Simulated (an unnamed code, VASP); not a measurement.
Pd in VASP and in the unnamed code

File INCAR:

```
ALGO = Normal ; EDIFF = 1E-7
ENCUT = 520 ; GGA = CA
ISIF = 2 ; ISMEAR = -1
ISPIN = 2 ; LASPH = T
LCHARG = F ; LMAXMIX = 4
LORBIT = 11 ; LREAL = F
LWAVE = F ; MAGMOM = 0.5
NBANDS = 15 ; NELM = 150
PREC = Accurate ; SIGMA = 0.05
```

Contents of KPOINTS:

```
k-points
0
Gamma
  20 20 20
```

POSCAR

```
Pd
1.0
    2.5388112496      0.0000000000      0.0000000000
    0.0000000000      2.5388112496      0.0000000000
    0.0000000000      0.0000000000      2.5388112496
Pd
1
Direct
    0.0000000000      0.0000000000      0.0000000000
```

Input for the unnamed code:

```yaml
crystal:
  lattice:
    - [2.5388112496, 0.0, 0.0]
    - [0.0, 2.5388112496, 0.0]
    - [0.0, 0.0, 2.5388112496]
  atoms:
    - { symbol: Pd, position: [0.0, 0.0, 0.0], spin: 0.5 }
hamiltonian:
  xc: lda
  pseudopotentials:
    kind: paw
    paw:
      Pd: "pseudopotentials/Pd.paw"
basis:
  ecutwfc: 420
  fft_grid_basis: typed
kpoints:
  mp_grid: { grid: [20, 20, 20], shift: [0, 0, 0] }
magnetization:
  spin_polarized: true
scf:
  occupations: { method: fermi_dirac, width: 0.05 }
output:
  write_density: true
  write_potential: true
  elf: true
  volumetric_format: npy
```

Alike in both runs: task single point; functional LDA; k mesh 20 × 20 × 20; occupations fermi-dirac, width 0.05 eV; collinear spin.

```csv
,VASP,unnamed code
version,VASP 6.6.1,unnamed code
potentials or method,"VASP PAW LDA potentials, release 64 (Pd), cutoff 520 eV","plane waves (420 eV) with PAW, scalar-relativistic"
valence electrons in the cell,10,18
```

|  | VASP | unnamed code | unnamed code less VASP |
| --- | --- | --- | --- |
| net moment per atom (μB) | 0.00 | 0.00 | 0.000 |

LDA's correlation is that of Perdew and Zunger in VASP and of Perdew and Wang (1992) in the unnamed code. VASP's potentials hold 10 valence electrons a cell and the unnamed code's 18, so a difference there can come from the potentials and not from the codes. The unnamed code's warnings: seeded moment not kept.
